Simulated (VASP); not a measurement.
A run of VASP 6.6.1 is set up as follows.

File INCAR:

```
SYSTEM = Yb
ALGO = Normal
EDIFF = 1E-6
ENCUT = 520
GGA = PS
ISIF = 2
ISMEAR = -1
ISPIN = 2
LASPH = .True.
LCHARG = .False.
LMAXMIX = 6
LORBIT = 11
LREAL = .False.
LWAVE = .False.
MAGMOM = 1 1
NBANDS = 35
NELM = 150
PREC = Accurate
SIGMA = 0.05
```

KPOINTS

```
k-points
0
Gamma
  8 8 4
  0 0 0
```

The input POSCAR:

```
Yb
1.0
    3.8006961432      0.0000000000      0.0000000000
   -1.9003480716      3.2914994120      0.0000000000
    0.0000000000      0.0000000000      6.2555389316
Yb
2
Direct
    0.6666666667      0.3333333333      0.7500000000
    0.3333333333      0.6666666667      0.2500000000
```

Potentials or basis: VASP PAW PBE potentials, release 64 (Yb).

Run with:

```bash
$ cat potpaw_PBE.64/Yb/POTCAR > POTCAR
$ mpirun -np 1 vasp_std > vasp.out
```

What does it give for the pressure?

-2.5 GPa.

Predict the net moment.

0.00 μB per cell.

Predict the band gap on the k mesh.

zero (filled and empty bands overlap).

Stress tensor (GPa, compression positive):
```
-2.56  0.00  0.00
 0.00 -2.56  0.00
 0.00  0.00 -2.48
```

Caveat: the PAW data sets were made with another functional, which shifts forces and pressure a little; spin-orbit coupling is left out, which moves the levels of the heavy elements. The state reached can hang on the start; a lower one may exist.

The PBEsol single point behind this (2 atoms in its input) needed 20 min of wall time on one MPI rank of Intel Xeon Platinum 8259CL (Skylake/Cascade Lake). The host was shared with other jobs.
